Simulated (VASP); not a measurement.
# BeH2 (R-3m) in VASP: single point with PBE

Aim: the single point of BeH2 with PBE.

Program: VASP 6.6.1. These are calculated values, not measurements. Logs are shortened: lines on timing, memory, paths and dates and some standing lists are left out, and cuts for length are marked.

**1. The cell of the first run**

It takes space group R-3m (No. 166, trigonal). The conventional cell has a = 10.324 Å, b = 10.324 Å, c = 6.648 Å, α = 90.00°, β = 90.00°, γ = 120.00°. Be (site symmetry 2) has 4 H at 1.41 to 1.43 Å within 1.9 Å. Within 1.9 Å of H (site symmetry 2) lie 2 Be at 1.43 Å. Within 1.9 Å of H (site symmetry m) lie 2 Be at 1.41 Å.

**2. Single point, PBE**

INCAR

```
ALGO = Normal ; EDIFF = 1E-6
ENCUT = 600 ; GGA = PE
GGA_COMPAT = F ; ISIF = 2
ISMEAR = 0 ; LASPH = T
LCHARG = F ; LREAL = F
LWAVE = F ; NBANDS = 27
NELM = 120 ; PREC = Accurate
SIGMA = 0.1
```

KPOINTS

```
k-points
0
Gamma
  3 3 3
```

POSCAR

```
BeH2
1.0
    5.1621777566      2.9803847174      2.2158981980
   -5.1621777566      2.9803847174      2.2158981980
    0.0000000000     -5.9607694347      2.2158981980
Be H
6 12
Direct
    0.2342779095      0.5000000000      0.7657220905
    0.5000000000      0.7657220905      0.2342779095
    0.2342779095      0.7657220905      0.5000000000
    0.7657220905      0.5000000000      0.2342779095
    0.5000000000      0.2342779095      0.7657220905
    0.7657220905      0.2342779095      0.5000000000
    0.3013514433      0.6986485567      1.0000000000
    0.2345242483      0.5867724002      0.5867724002
    0.4132275998      0.4132275998      0.7654757517
    0.0000000000      0.3013514433      0.6986485567
    0.4132275998      0.7654757517      0.4132275998
    0.5867724002      0.5867724002      0.2345242483
    0.6986485567      0.0000000000      0.3013514433
    0.0000000000      0.6986485567      0.3013514433
    0.3013514433      0.0000000000      0.6986485567
    0.6986485567      0.3013514433      1.0000000000
    0.7654757517      0.4132275998      0.4132275998
    0.5867724002      0.2345242483      0.5867724002
```

Potentials or basis: VASP PAW PBE potentials, release 64 (Be, H).

Command:

```bash
$ cat potpaw_PBE.64/Be/POTCAR potpaw_PBE.64/H/POTCAR > POTCAR
$ mpirun -np 1 vasp_std > vasp.out
```

OUTCAR:

```text
EDIFF = 1E-6
   ENCUT = 600
   GGA = PE
   ISIF = 2
   ISMEAR = 0
   LASPH = T
   LREAL = F
   NELM = 120
   PREC = Accurate

 ion  position               nearest neighbor table
   1  0.234  0.500  0.766-   8 1.41   9 1.41   7 1.43  10 1.43
   2  0.500  0.766  0.234-  11 1.41  12 1.41   7 1.43  13 1.43
   3  0.234  0.766  0.500-   8 1.41  11 1.41  14 1.43  15 1.43
   4  0.766  0.500  0.234-  17 1.41  12 1.41  16 1.43  14 1.43
   5  0.500  0.234  0.766-  18 1.41   9 1.41  16 1.43  15 1.43
   6  0.766  0.234  0.500-  17 1.41  18 1.41  10 1.43  13 1.43
   7  0.301  0.699  0.000-   1 1.43   2 1.43
   8  0.235  0.587  0.587-   1 1.41   3 1.41
   9  0.413  0.413  0.765-   1 1.41   5 1.41
  10  0.000  0.301  0.699-   6 1.43   1 1.43
  11  0.413  0.765  0.413-   2 1.41   3 1.41
  12  0.587  0.587  0.235-   2 1.41   4 1.41
  13  0.699  0.000  0.301-   6 1.43   2 1.43
  14  0.000  0.699  0.301-   3 1.43   4 1.43
  15  0.301  0.000  0.699-   3 1.43   5 1.43
  16  0.699  0.301  0.000-   4 1.43   5 1.43
  17  0.765  0.413  0.413-   4 1.41   6 1.41
  18  0.587  0.235  0.587-   5 1.41   6 1.41

  LATTYP: Found a trigonal (rhomboedric) cell.
 ALAT       =     6.3593220612
 COS(alpha) =    -0.3178751413

  Lattice vectors:

 A1 = (   5.1621777566,   2.9803847174,   2.2158981980)
 A2 = (  -5.1621777566,   2.9803847174,   2.2158981980)
 A3 = (   0.0000000000,  -5.9607694347,   2.2158981980)

Analysis of symmetry for initial positions (statically):
=====================================================================
 Subroutine PRICEL returns:
 Original cell was already a primitive cell.

 Routine SETGRP: Setting up the symmetry group for a
 trigonal (rhombohedral) supercell.

 Subroutine GETGRP returns: Found 12 space group operations
 (whereof 12 operations were pure point group operations)
 out of a pool of 12 trial point group operations.

The static configuration has the point symmetry D_3d.

Analysis of symmetry for dynamics (positions and initial velocities):
=====================================================================
 Subroutine PRICEL returns:
 Original cell was already a primitive cell.

 Routine SETGRP: Setting up the symmetry group for a
 trigonal (rhombohedral) supercell.

 Subroutine GETGRP returns: Found 12 space group operations
 (whereof 12 operations were pure point group operations)
 out of a pool of 12 trial point group operations.

The dynamic configuration has the point symmetry D_3d.

 Subroutine INISYM returns: Found 12 space group operations
 (whereof 12 operations are pure point group operations),
 and found     1 'primitive' translations

----------------------------------------------------------------------------------------

                                     Primitive cell

  volume of cell :     204.5532

  direct lattice vectors                    reciprocal lattice vectors
     5.162177757  2.980384717  2.215898198     0.096858346  0.055921192  0.150428090
    -5.162177757  2.980384717  2.215898198    -0.096858346  0.055921192  0.150428090
     0.000000000 -5.960769435  2.215898198     0.000000000 -0.111842384  0.150428090

  length of vectors
     6.359322061  6.359322061  6.359322061     0.187449538  0.187449538  0.187449538

  position of ions in fractional coordinates (direct lattice)
     0.234277910  0.500000000  0.765722090
     0.500000000  0.765722090  0.234277910
     0.234277910  0.765722090  0.500000000
     0.765722090  0.500000000  0.234277910
     0.500000000  0.234277910  0.765722090
     0.765722090  0.234277910  0.500000000
[... 10 lines left out ...]
     0.765475752  0.413227600  0.413227600
     0.586772400  0.234524248  0.586772400

  ion indices of the primitive-cell ions
   primitive index   ion index
                 1           1
                 2           2
                 3           3
                 4           4
                 5           5
                 6           6
[... 10 lines left out ...]
                17          17
                18          18

----------------------------------------------------------------------------------------

 KPOINTS: k-points

Automatic generation of k-mesh.
 Grid dimensions read from file:
 generate k-points for:    3    3    3

 Generating k-lattice:

  Cartesian coordinates                     Fractional coordinates (reciprocal lattice)
     0.032286115  0.018640397  0.050142697     0.333333333 -0.000000000 -0.000000000
    -0.032286115  0.018640397  0.050142697    -0.000000000  0.333333333 -0.000000000
     0.000000000 -0.037280795  0.050142697     0.000000000  0.000000000  0.333333333

  Length of vectors
     0.062483179  0.062483179  0.062483179

  Shift w.r.t. Gamma in fractional coordinates (k-lattice)
     0.000000000  0.000000000  0.000000000

 Subroutine IBZKPT returns following result:
 ===========================================

 Found      6 irreducible k-points:

 Following reciprocal coordinates:
            Coordinates               Weight
  0.000000  0.000000  0.000000      1.000000
  0.333333  0.000000 -0.000000      6.000000
  0.333333  0.333333 -0.000000      6.000000
 -0.333333  0.333333  0.000000      6.000000
  0.333333  0.333333  0.333333      2.000000
 -0.333333  0.333333  0.333333      6.000000
   k-points           NKPTS =      6   k-points in BZ     NKDIM =      6   number of bands    NBANDS=     27
   number of dos      NEDOS =    301   number of ions     NIONS =     18
   total plane-waves  NPLWV = 157464
   dimension x,y,z NGX =    54 NGY =   54 NGZ =   54
   dimension x,y,z NGXF=   108 NGYF=  108 NGZF=  108
   ions per type =               6  12
   NGX,Y,Z   is equivalent  to a cutoff of  14.12, 14.12, 14.12 a.u.
   NGXF,Y,Z  is equivalent  to a cutoff of  28.23, 28.23, 28.23 a.u.
 SYSTEM =  unknown system
   PREC   = accura    normal or accurate (medium, high low for compatibility)
   ISTART =      0    job   : 0-new  1-cont  2-samecut
   ICHARG =      2    charge: 1-file 2-atom 10-const
   ISPIN  =      1    spin polarized calculation?
   LNONCOLLINEAR =      F non collinear calculations
   LSORBIT =      F    spin-orbit coupling
   LASPH  =      T    aspherical Exc in radial PAW
   ENCUT  =  600.0 eV  44.10 Ry    6.64 a.u.  12.70 12.70 12.70*2*pi/ulx,y,z
   NELM   =    120;   NELMIN=  2; NELMDL= -5     # of ELM steps
   EDIFF  = 0.1E-05   stopping-criterion for ELM
   LREAL  =      F    real-space projection
   EDIFFG = 0.1E-04   stopping-criterion for IOM
   NSW    =      0    number of steps for IOM
   IBRION =     -1    ionic relax: 0-MD 1-quasi-New 2-CG
   NFREE  =      0    steps in history (QN), initial steepest desc. (CG)
   ISIF   =      2    stress and relaxation
   ISYM   =      2    0-nonsym 1-usesym 2-fastsym
   POTIM  = 0.5000    time-step for ionic-motion
   TEBEG  =    0.0;   TEEND  =   0.0 temperature during run
   PSTRESS=    0.0 pullay stress
   NELECT =      24.0000    total number of electrons
   NUPDOWN=      -1.0000    fix difference up-down
   EMIN   =  10.00;   EMAX   =-10.00  energy-range for DOS
   EFERMI =   0.00;   METHOD = LEGACY
   ISMEAR =     0;   SIGMA  =   0.10  broadening in eV -4-tet -1-fermi 0-gaus
   EFERMI_NEDOS =   21; number of points for ismear=-14 and -15
   IALGO  =     38    algorithm
   IMIX   =      4    mixing-type and parameters
     AMIX     =   0.40;   BMIX     =  1.00
     AMIX_MAG =   1.60;   BMIX_MAG =  1.00
  volume/ion in A,a.u.               =      11.36        76.69
  Fermi-wavevector in a.u.,A,eV,Ry     =   0.801450  1.514521  8.739324  0.642322
  Thomas-Fermi vector in A             =   1.908939
   LORBIT       =      0    0 simple, 1 ext, 2 COOP (PROOUT), +10 PAW based schemes
   GGA     = PE    functional components
   LHFCALC =     F    Hartree Fock is set to
   AEXX    =    0.0000 exact exchange contribution
   IVDW    =     0    specifies the selected vdW correction
   LEPSILON=     F    determine dielectric tensor
   LRPA    =     F    only Hartree local field effects (RPA)
 non-spin polarized calculation
 Gauss-broadening in eV      SIGMA  =   0.10
  energy-cutoff  :      600.00
  volume of cell :      204.55
 maximum number of plane-waves:      6879
 NGX is ok and might be reduce to    54
   NGX = 25   NGY = 25   NGZ = 25

 number of electron      24.0000000 magnetization

 Free energy of the ion-electron system (eV)
  ---------------------------------------------------
  ext. energy  EPLUGINS =         0.00000000
  ---------------------------------------------------
  free energy    TOTEN  =       -63.59483760 eV

  energy without entropy =      -63.59483760  energy(sigma->0) =      -63.59483760

 E-fermi :  -2.9745     XC(G=0):  -6.3495

 val. band max:       -3.4233090610   @ k =   0.0000   0.0000   0.0000
 cond. band min:       1.8676744417   @ k =  -0.3333   0.3333   0.3333
 fundamental gap:      5.2909835027
 Fermi energy:        -2.9745097135

 k-point     1 :       0.0000    0.0000    0.0000
  band No.  band energies     occupation
      1      -9.4872      2.00000
      2      -6.9197      2.00000
      3      -6.7610      2.00000
      4      -6.7610      2.00000
      5      -6.4261      2.00000
      6      -6.4261      2.00000
[... 16 lines left out ...]
     23       5.9645      0.00000
     24       6.1691      0.00000

 k-point     2 :       0.3333    0.0000   -0.0000
  band No.  band energies     occupation
      1      -9.1387      2.00000
      2      -8.0242      2.00000
      3      -7.2139      2.00000
      4      -6.9561      2.00000
      5      -5.8808      2.00000
      6      -5.4470      2.00000
[... 16 lines left out ...]
     23       6.2227      0.00000
     24       6.3430      0.00000

 k-point     3 :       0.3333    0.3333   -0.0000
  band No.  band energies     occupation
      1      -8.5911      2.00000
      2      -8.5706      2.00000
      3      -7.8500      2.00000
      4      -6.2926      2.00000
      5      -6.1419      2.00000
      6      -5.5419      2.00000
[... 16 lines left out ...]
     23       5.9873      0.00000
     24       6.1183      0.00000

 k-point     4 :      -0.3333    0.3333    0.0000
  band No.  band energies     occupation
      1      -9.1372      2.00000
      2      -7.9996      2.00000
      3      -7.1564      2.00000
      4      -7.0005      2.00000
      5      -5.7680      2.00000
      6      -5.6562      2.00000
[... 16 lines left out ...]
     23       5.6945      0.00000
     24       6.1032      0.00000

 k-point     5 :       0.3333    0.3333    0.3333
  band No.  band energies     occupation
      1      -8.5832      2.00000
      2      -8.5832      2.00000
      3      -7.7825      2.00000
      4      -6.2705      2.00000
      5      -6.2705      2.00000
      6      -5.4923      2.00000
[... 16 lines left out ...]
     23       5.7521      0.00000
     24       5.7521      0.00000

 k-point     6 :      -0.3333    0.3333    0.3333
  band No.  band energies     occupation
      1      -8.8267      2.00000
      2      -8.2139      2.00000
      3      -7.2127      2.00000
      4      -7.1064      2.00000
      5      -6.8431      2.00000
      6      -5.2193      2.00000
[... 16 lines left out ...]
     23       5.5824      0.00000
     24       5.6474      0.00000
 [bands above 24 left out]

------------------------ aborting loop because EDIFF is reached ----------------------------------------

  FORCE on cell =-STRESS in cart. coord.  units (eV):
  Direction    XX          YY          ZZ          XY          YZ          ZX
  --------------------------------------------------------------------------------------
  -------------------------------------------------------------------------------------
  Total        0.1054723      0.1054723      0.0638951      0.0000000      0.0000000      0.0000000
  in kB        0.8261190      0.8261190      0.5004625      0.0000000      0.0000000      0.0000000
  external PRESSURE =       0.7175668 kB  Pullay stress =       0.0000000 kB

 VOLUME and BASIS-vectors are now :
 -----------------------------------------------------------------------------
  energy-cutoff  :      600.00
  volume of cell :      204.55
      direct lattice vectors                 reciprocal lattice vectors
     5.162177757  2.980384717  2.215898198     0.096858346  0.055921192  0.150428090
    -5.162177757  2.980384717  2.215898198    -0.096858346  0.055921192  0.150428090
     0.000000000 -5.960769435  2.215898198     0.000000000 -0.111842384  0.150428090

 POSITION                                       TOTAL-FORCE (eV/Angst)
 -----------------------------------------------------------------------------------
     -1.37170     -2.37586      3.32385        -0.000993     -0.001719      0.000000
     -1.37170      2.37586      3.32385        -0.000993      0.001719      0.000000
     -2.74341      0.00000      3.32385        -0.001985      0.000000     -0.000000
      1.37170      2.37586      3.32385         0.000993      0.001719      0.000000
      1.37170     -2.37586      3.32385         0.000993     -0.001719      0.000000
      2.74341      0.00000      3.32385         0.001985      0.000000     -0.000000
[... 10 lines left out ...]
      1.81837      1.04984      3.52756        -0.004715     -0.002722     -0.005216
      1.81837     -1.04984      3.12014        -0.004715      0.002722      0.005216
 -----------------------------------------------------------------------------------
    total drift:                               -0.000000      0.000000     -0.000000

  FREE ENERGIE OF THE ION-ELECTRON SYSTEM (eV)
  ---------------------------------------------------
  free  energy   TOTEN  =       -63.5948376039 eV

  energy  without entropy=      -63.5948376039  energy(sigma->0) =      -63.59483760
```

Run time: 98 s. Hardware: 1 thread of Intel Xeon (Emerald Rapids), shared host; peak memory 0.38 GiB.

What came out:

```
Free energy            : -63.5948 eV
Pressure               : 0.1 GPa
Largest force          : 0.008 eV/Å
Band gap on the k mesh : 5.29 eV (least direct gap 5.44 eV)
```

Forces on the atoms (eV/Å):
```
Be  -0.001 -0.002  0.000
Be  -0.001  0.002  0.000
Be  -0.002  0.000  0.000
Be   0.001  0.002  0.000
Be   0.001 -0.002  0.000
Be   0.002  0.000  0.000
H   -0.005  0.000  0.000
H    0.005  0.003  0.005
H    0.000  0.005 -0.005
H    0.003 -0.005  0.000
H    0.005 -0.003 -0.005
H    0.000 -0.005  0.005
H    0.003  0.005  0.000
H   -0.003  0.005  0.000
H   -0.003 -0.005  0.000
H    0.005  0.000  0.000
H   -0.005 -0.003 -0.005
H   -0.005  0.003  0.005
```

Levels at points of the mesh, in eV from the valence-band top:
```csv
k point,band 8,band 9,band 10,band 11,band 12,band 13,band 14,band 15,band 16,band 17
"(0.00, 0.00, 0.00)",-1.55,-1.55,-1.29,-1.29,0.00,5.44,6.33,6.33,7.02,7.02
```
